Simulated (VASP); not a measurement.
# SnO2 (P4_2/mnm) in VASP: a series of runs

Runs on SnO2. Level: PBE. Tasks: single point.

Program: VASP 6.6.1. These are calculated values, not measurements. Logs are shortened: lines on timing, memory, paths and dates and some standing lists are left out, and cuts for length are marked.

## Step 1: The cell of the first run

The structure is tetragonal, space group P4_2/mnm (No. 136). Conventional cell: a = 4.738 Å, b = 4.738 Å, c = 3.187 Å, α = 90.00°, β = 90.00°, γ = 90.00°. Within 2.7 Å of Sn (site symmetry mmm) lie 6 O at 2.05 to 2.06 Å. O (site symmetry m2m) has 3 Sn at 2.05 to 2.06 Å and 1 O at 2.59 Å within 2.7 Å.

## Step 2: Single point, PBE

Input file INCAR:

```
SYSTEM = SnO2
PREC     = Accurate       ! precision mode
ENCUT    = 600            ! plane-wave cutoff, eV
EDIFF    = 1E-6           ! SCF threshold, eV
ISMEAR   = -1             ! smearing method
SIGMA    = 0.1            ! smearing width, eV
LREAL    = .False.        ! projectors in reciprocal space
LASPH    = .True.         ! aspherical terms in the spheres
NELM     = 120            ! most SCF steps
ALGO     = Normal         ! electronic algorithm
ISIF     = 2              ! what is computed and relaxed
LWAVE    = .False.        ! write WAVECAR
LCHARG   = .False.        ! write CHGCAR
GGA      = PE             ! functional
NBANDS   = 35             ! bands
GGA_COMPAT= .False.
```

Input file KPOINTS:

```
regular mesh
0
Gamma
  6 6 8
  0 0 0
```

Input file POSCAR:

```
SnO2
1.0
    4.7380000000      0.0000000000      0.0000000000
    0.0000000000      4.7380000000      0.0000000000
    0.0000000000      0.0000000000      3.1865000000
Sn O
2 4
Direct
    0.0000000000      0.0000000000      0.0000000000
    0.5000000000      0.5000000000      0.5000000000
    0.3071000000      0.3071000000      0.0000000000
    0.1929000000      0.8071000000      0.5000000000
    0.6929000000      0.6929000000      0.0000000000
    0.8071000000      0.1929000000      0.5000000000
```

Potentials or basis: VASP PAW PBE potentials, release 64 (Sn_d, O).

The run is started by

```
$ cat potpaw_PBE.64/Sn_d/POTCAR potpaw_PBE.64/O/POTCAR > POTCAR
$ mpirun -np 1 vasp_std > vasp.out
```

OUTCAR:

```text
SYSTEM = SnO2
   PREC = Accurate
   ENCUT = 600
   EDIFF = 1E-6
   ISMEAR = -1
   LREAL = .False.
   LASPH = .True.
   NELM = 120
   ISIF = 2
   GGA = PE

 ion  position               nearest neighbor table
   1  0.000  0.000  0.000-   4 2.05   6 2.05   4 2.05   6 2.05   5 2.06   3 2.06   2 3.71   2 3.71
                             2 3.71   2 3.71   2 3.71   2 3.71   2 3.71   2 3.71
   2  0.500  0.500  0.500-   3 2.05   5 2.05   3 2.05   5 2.05   4 2.06   6 2.06   1 3.71   1 3.71
                             1 3.71   1 3.71   1 3.71   1 3.71   1 3.71   1 3.71
   3  0.307  0.307  0.000-   2 2.05   2 2.05   1 2.06
   4  0.193  0.807  0.500-   1 2.05   1 2.05   2 2.06
   5  0.693  0.693  0.000-   2 2.05   2 2.05   1 2.06
   6  0.807  0.193  0.500-   1 2.05   1 2.05   2 2.06

  LATTYP: Found a simple tetragonal cell.
 ALAT       =     4.7380000000
 C/A-ratio  =     0.6725411566

  Lattice vectors:

 A1 = (   4.7380000000,   0.0000000000,   0.0000000000)
 A2 = (   0.0000000000,   4.7380000000,   0.0000000000)
 A3 = (   0.0000000000,   0.0000000000,   3.1865000000)

Analysis of symmetry for initial positions (statically):
=====================================================================
 Subroutine PRICEL returns:
 Original cell was already a primitive cell.

 Routine SETGRP: Setting up the symmetry group for a
 simple tetragonal supercell.

 Subroutine GETGRP returns: Found 16 space group operations
 (whereof  8 operations were pure point group operations)
 out of a pool of 16 trial point group operations.

The static configuration has the point symmetry D_2h.
 The point group associated with its full space group is D_4h.

Analysis of symmetry for dynamics (positions and initial velocities):
=====================================================================
 Subroutine PRICEL returns:
 Original cell was already a primitive cell.

 Routine SETGRP: Setting up the symmetry group for a
 simple tetragonal supercell.

 Subroutine GETGRP returns: Found 16 space group operations
 (whereof  8 operations were pure point group operations)
 out of a pool of 16 trial point group operations.

The dynamic configuration has the point symmetry D_2h.
 The point group associated with its full space group is D_4h.

 Subroutine INISYM returns: Found 16 space group operations
 (whereof  8 operations are pure point group operations),
 and found     1 'primitive' translations

----------------------------------------------------------------------------------------

                                     Primitive cell

  volume of cell :      71.5326

  direct lattice vectors                    reciprocal lattice vectors
     4.738000000  0.000000000  0.000000000     0.211059519  0.000000000  0.000000000
     0.000000000  4.738000000  0.000000000     0.000000000  0.211059519  0.000000000
     0.000000000  0.000000000  3.186500000     0.000000000  0.000000000  0.313823945

  length of vectors
     4.738000000  4.738000000  3.186500000     0.211059519  0.211059519  0.313823945

  position of ions in fractional coordinates (direct lattice)
     0.000000000  0.000000000  0.000000000
     0.500000000  0.500000000  0.500000000
     0.307100000  0.307100000  0.000000000
     0.192900000  0.807100000  0.500000000
     0.692900000  0.692900000  0.000000000
     0.807100000  0.192900000  0.500000000

  ion indices of the primitive-cell ions
   primitive index   ion index
                 1           1
                 2           2
                 3           3
                 4           4
                 5           5
                 6           6

----------------------------------------------------------------------------------------

 KPOINTS: regular mesh

Automatic generation of k-mesh.
 Grid dimensions read from file:
 generate k-points for:    6    6    8

 Generating k-lattice:

  Cartesian coordinates                     Fractional coordinates (reciprocal lattice)
     0.035176586  0.000000000  0.000000000     0.166666667  0.000000000  0.000000000
     0.000000000  0.035176586  0.000000000     0.000000000  0.166666667  0.000000000
     0.000000000  0.000000000  0.039227993     0.000000000  0.000000000  0.125000000

  Length of vectors
     0.035176586  0.035176586  0.039227993

  Shift w.r.t. Gamma in fractional coordinates (k-lattice)
     0.000000000  0.000000000  0.000000000

 Subroutine IBZKPT returns following result:
 ===========================================

 Found     50 irreducible k-points:

 Following reciprocal coordinates:
            Coordinates               Weight
  0.000000  0.000000  0.000000      1.000000
  0.166667  0.000000  0.000000      4.000000
  0.333333  0.000000  0.000000      4.000000
  0.500000  0.000000  0.000000      2.000000
  0.166667  0.166667  0.000000      4.000000
  0.333333  0.166667  0.000000      8.000000
[... 16 lines left out ...]
  0.333333  0.000000  0.250000      8.000000
  0.500000  0.000000  0.250000      4.000000
 [... further k-points ...]
   k-points           NKPTS =     50   k-points in BZ     NKDIM =     50   number of bands    NBANDS=     35
   number of dos      NEDOS =    301   number of ions     NIONS =      6
   total plane-waves  NPLWV =  44800
   dimension x,y,z NGX =    40 NGY =   40 NGZ =   28
   dimension x,y,z NGXF=    80 NGYF=   80 NGZF=   56
   ions per type =               2   4
   NGX,Y,Z   is equivalent  to a cutoff of  14.04, 14.04, 14.61 a.u.
   NGXF,Y,Z  is equivalent  to a cutoff of  28.07, 28.07, 29.22 a.u.
 SYSTEM =  SnO2
   PREC   = accura    normal or accurate (medium, high low for compatibility)
   ISTART =      0    job   : 0-new  1-cont  2-samecut
   ICHARG =      2    charge: 1-file 2-atom 10-const
   ISPIN  =      1    spin polarized calculation?
   LNONCOLLINEAR =      F non collinear calculations
   LSORBIT =      F    spin-orbit coupling
   LASPH  =      T    aspherical Exc in radial PAW
   ENCUT  =  600.0 eV  44.10 Ry    6.64 a.u.   9.46  9.46  6.36*2*pi/ulx,y,z
   NELM   =    120;   NELMIN=  2; NELMDL= -5     # of ELM steps
   EDIFF  = 0.1E-05   stopping-criterion for ELM
   LREAL  =      F    real-space projection
   EDIFFG = 0.1E-04   stopping-criterion for IOM
   NSW    =      0    number of steps for IOM
   IBRION =     -1    ionic relax: 0-MD 1-quasi-New 2-CG
   NFREE  =      0    steps in history (QN), initial steepest desc. (CG)
   ISIF   =      2    stress and relaxation
   ISYM   =      2    0-nonsym 1-usesym 2-fastsym
   POTIM  = 0.5000    time-step for ionic-motion
   TEBEG  =    0.0;   TEEND  =   0.0 temperature during run
   PSTRESS=    0.0 pullay stress
   NELECT =      52.0000    total number of electrons
   NUPDOWN=      -1.0000    fix difference up-down
   EMIN   =  10.00;   EMAX   =-10.00  energy-range for DOS
   EFERMI =   0.00;   METHOD = LEGACY
   ISMEAR =    -1;   SIGMA  =   0.10  broadening in eV -4-tet -1-fermi 0-gaus
   EFERMI_NEDOS =   21; number of points for ismear=-14 and -15
   IALGO  =     38    algorithm
   IMIX   =      4    mixing-type and parameters
     AMIX     =   0.40;   BMIX     =  1.00
     AMIX_MAG =   1.60;   BMIX_MAG =  1.00
  volume/ion in A,a.u.               =      11.92        80.45
  Fermi-wavevector in a.u.,A,eV,Ry     =   1.472000  2.781677 29.480903  2.166785
  Thomas-Fermi vector in A             =   2.587068
   LORBIT       =      0    0 simple, 1 ext, 2 COOP (PROOUT), +10 PAW based schemes
   GGA     = PE    functional components
   LHFCALC =     F    Hartree Fock is set to
   AEXX    =    0.0000 exact exchange contribution
   IVDW    =     0    specifies the selected vdW correction
   LEPSILON=     F    determine dielectric tensor
   LRPA    =     F    only Hartree local field effects (RPA)
 non-spin polarized calculation
  energy-cutoff  :      600.00
  volume of cell :       71.53
 maximum number of plane-waves:      2409
 NGX is ok and might be reduce to    40

 number of electron      52.0000000 magnetization

 Free energy of the ion-electron system (eV)
  ---------------------------------------------------
  ext. energy  EPLUGINS =         0.00000000
  ---------------------------------------------------
  free energy    TOTEN  =       -37.16963844 eV

  energy without entropy =      -37.16959312  energy(sigma->0) =      -37.16961578

 E-fermi :   6.8591     XC(G=0): -11.2575

 val. band max:        6.1413178662   @ k =   0.0000   0.0000   0.0000
 cond. band min:       7.4144716187   @ k =   0.0000   0.0000   0.0000
 fundamental gap:      1.2731537525
 Fermi energy:         6.8590958173

 k-point     1 :       0.0000    0.0000    0.0000
  band No.  band energies     occupation
      1     -14.9640      2.00000
      2     -14.1859      2.00000
      3     -13.9024      2.00000
      4     -13.8804      2.00000
      5     -13.8804      2.00000
      6     -13.8004      2.00000
[... 27 lines left out ...]
     34      18.2516      0.00000
     35      18.7774      0.00000

 k-point     2 :       0.1667    0.0000    0.0000
  band No.  band energies     occupation
      1     -14.9211      2.00000
      2     -14.2332      2.00000
      3     -13.9025      2.00000
      4     -13.8785      2.00000
      5     -13.8785      2.00000
      6     -13.8399      2.00000
[... 27 lines left out ...]
     34      18.2710      0.00000
     35      18.7389      0.00000

 k-point     3 :       0.3333    0.0000    0.0000
  band No.  band energies     occupation
      1     -14.7964      2.00000
      2     -14.3909      2.00000
      3     -13.9025      2.00000
      4     -13.8866      2.00000
      5     -13.8747      2.00000
      6     -13.8745      2.00000
[... 27 lines left out ...]
     34      18.4438      0.00000
     35      18.7032      0.00000
[... 723 lines left out ...]
 k-point    23 :       0.3333    0.0000    0.2500
  band No.  band energies     occupation
      1     -14.6775      2.00000
      2     -14.5340      2.00000
      3     -14.1988      2.00000
      4     -13.9635      2.00000
      5     -13.7911      2.00000
      6     -13.7856      2.00000
[... 27 lines left out ...]
     34      18.4190      0.00000
     35      18.6782      0.00000

 k-point    24 :       0.5000    0.0000    0.2500
  band No.  band energies     occupation
      1     -14.6269      2.00000
      2     -14.6269      2.00000
      3     -14.0688      2.00000
      4     -14.0688      2.00000
      5     -13.7861      2.00000
      6     -13.7861      2.00000
[... 27 lines left out ...]
     34      18.6434      0.00000
     35      18.7798      0.00000

 [... further k-points ...]

------------------------ aborting loop because EDIFF is reached ----------------------------------------

  FORCE on cell =-STRESS in cart. coord.  units (eV):
  Direction    XX          YY          ZZ          XY          YZ          ZX
  --------------------------------------------------------------------------------------
  -------------------------------------------------------------------------------------
  Total        4.6933082      4.6933082      6.1558096     -0.0000000      0.0000000      0.0000000
  in kB      105.1200646    105.1200646    137.8769692     -0.0000000      0.0000000      0.0000000
  external PRESSURE =     116.0390328 kB  Pullay stress =       0.0000000 kB

 VOLUME and BASIS-vectors are now :
 -----------------------------------------------------------------------------
  energy-cutoff  :      600.00
  volume of cell :       71.53
      direct lattice vectors                 reciprocal lattice vectors
     4.738000000  0.000000000  0.000000000     0.211059519  0.000000000  0.000000000
     0.000000000  4.738000000  0.000000000     0.000000000  0.211059519  0.000000000
     0.000000000  0.000000000  3.186500000     0.000000000  0.000000000  0.313823945

 POSITION                                       TOTAL-FORCE (eV/Angst)
 -----------------------------------------------------------------------------------
      0.00000      0.00000      0.00000         0.000000      0.000000      0.000000
      2.36900      2.36900      1.59325         0.000000      0.000000      0.000000
      1.45504      1.45504      0.00000        -0.207528     -0.207528     -0.000000
      0.91396      3.82404      1.59325         0.207528     -0.207528     -0.000000
      3.28296      3.28296      0.00000         0.207528      0.207528      0.000000
      3.82404      0.91396      1.59325        -0.207528      0.207528      0.000000
 -----------------------------------------------------------------------------------
    total drift:                               -0.000000     -0.000000      0.000000

  FREE ENERGIE OF THE ION-ELECTRON SYSTEM (eV)
  ---------------------------------------------------
  free  energy   TOTEN  =       -37.1696384385 eV

  energy  without entropy=      -37.1695931248  energy(sigma->0) =      -37.16961578
```

It took 3.2 min on 1 thread of Intel Xeon 8481C, shared host; peak memory 0.27 GiB.

Results:

```
Free energy            : -37.1696 eV
Pressure               : 11.6 GPa
Largest force          : 0.293 eV/Å
Band gap on the k mesh : 1.27 eV
```

Forces on the atoms (eV/Å):
```
Sn   0.000  0.000  0.000
Sn   0.000  0.000  0.000
O   -0.208 -0.208  0.000
O    0.208 -0.208  0.000
O    0.208  0.208  0.000
O   -0.208  0.208  0.000
```

Levels at points of the mesh, in eV from the valence-band top:
| k point | band 23 | band 24 | band 25 | band 26 | band 27 | band 28 | band 29 | band 30 |
| --- | --- | --- | --- | --- | --- | --- | --- | --- |
| (0.00, 0.00, 0.00) | -1.23 | -0.78 | -0.78 | 0.00 | 1.27 | 6.15 | 6.35 | 6.35 |
| (0.50, 0.00, 0.00) | -1.19 | -1.19 | -0.64 | -0.64 | 4.44 | 4.44 | 7.09 | 7.09 |
| (0.50, 0.50, 0.00) | -1.31 | -1.31 | -0.90 | -0.90 | 4.84 | 4.84 | 7.53 | 7.53 |
| (0.00, 0.00, 0.50) | -1.66 | -1.66 | -1.26 | -1.26 | 6.23 | 6.23 | 9.78 | 9.78 |
| (0.50, 0.00, 0.50) | -1.10 | -1.10 | -0.69 | -0.69 | 6.51 | 6.51 | 8.07 | 8.07 |
| (0.50, 0.50, 0.50) | -0.97 | -0.97 | -0.84 | -0.84 | 4.93 | 4.93 | 8.88 | 8.88 |

Caveat: the cell stands under pressure; spin-orbit coupling is left out, which moves the levels of the heavy elements. PBE gaps usually lie below the measured ones, often by a third to a half.

## Step 3: Single point, PBE

This run uses another cell than the first one, of 12.58 Å³/atom.

Input file INCAR:

```
ALGO     = Normal         # electronic algorithm
EDIFF    = 1E-6           # SCF threshold, eV
ENCUT    = 600            # plane-wave cutoff, eV
GGA      = PE             # functional
GGA_COMPAT= F            
ISIF     = 2              # what is computed and relaxed
ISMEAR   = -1             # smearing method
LASPH    = T              # aspherical terms in the spheres
LCHARG   = T              # write CHGCAR
LELF     = T              # ELF
LREAL    = F              # projectors in reciprocal space
LVHAR    = T            
LWAVE    = F              # write WAVECAR
NBANDS   = 35             # bands
NELM     = 120            # most SCF steps
PREC     = Accurate       # precision mode
SIGMA    = 0.1            # smearing width, eV
```

Input file KPOINTS:

```
k-points
0
Gamma
  6 6 8
```

Input file POSCAR:

```
SnO2
1.0
    4.8270215481      0.0000000000      0.0000000000
    0.0000000000      4.8270215481      0.0000000000
    0.0000000000      0.0000000000      3.2383831982
Sn O
2 4
Direct
    0.0000000000      0.0000000000      0.0000000000
    0.5000000000      0.5000000000      0.5000000000
    0.3065694766      0.3065694766      0.0000000000
    0.1934305234      0.8065694766      0.5000000000
    0.6934305234      0.6934305234      0.0000000000
    0.8065694766      0.1934305234      0.5000000000
```

Potentials or basis: VASP PAW PBE potentials, release 64 (Sn_d, O).

The run is started by

```
$ cat potpaw_PBE.64/Sn_d/POTCAR potpaw_PBE.64/O/POTCAR > POTCAR
$ mpirun -np 1 vasp_std > vasp.out
```

It took 3.2 min on 1 thread of Intel Xeon 8481C, shared host; peak memory 0.28 GiB.

The run converged. Its results:

- Free energy: -37.3204 eV
- Pressure: 0.5 GPa
- Largest force: 0.015 eV/Å
- Band gap on the k mesh: 0.67 eV

Forces in eV/Å, atoms in the order of the input:
```
Sn   0.000  0.000  0.000
Sn   0.000  0.000  0.000
O   -0.011 -0.011  0.000
O    0.011 -0.011  0.000
O    0.011  0.011  0.000
O   -0.011  0.011  0.000
```

Stress tensor (GPa, compression positive):
```
0.37 0.00 0.00
0.00 0.37 0.00
0.00 0.00 0.63
```

Levels at points of the mesh, in eV from the valence-band top:
| k point | band 22 | band 23 | band 24 | band 25 | band 26 | band 27 | band 28 | band 29 | band 30 | band 31 |
| --- | --- | --- | --- | --- | --- | --- | --- | --- | --- | --- |
| (0.00, 0.00, 0.00) | -1.26 | -1.26 | -0.74 | -0.74 | 0.00 | 0.67 | 5.69 | 6.06 | 6.06 | 10.12 |
| (0.50, 0.00, 0.00) | -1.90 | -1.21 | -1.21 | -0.61 | -0.61 | 3.88 | 3.88 | 6.81 | 6.81 | 10.40 |
| (0.50, 0.50, 0.00) | -1.87 | -1.33 | -1.33 | -0.85 | -0.85 | 4.27 | 4.27 | 7.15 | 7.15 | 10.48 |
| (0.00, 0.00, 0.50) | -2.58 | -1.53 | -1.53 | -1.18 | -1.18 | 5.59 | 5.59 | 9.36 | 9.36 | 10.31 |
| (0.50, 0.00, 0.50) | -1.66 | -1.02 | -1.02 | -0.75 | -0.75 | 5.85 | 5.85 | 7.61 | 7.61 | 10.57 |
| (0.50, 0.50, 0.50) | -2.43 | -0.92 | -0.92 | -0.78 | -0.78 | 4.35 | 4.35 | 8.61 | 8.61 | 10.57 |

Caveat: semilocal functionals underestimate gaps, and a narrow one can read as zero; spin-orbit coupling is left out, which moves the levels of the heavy elements.
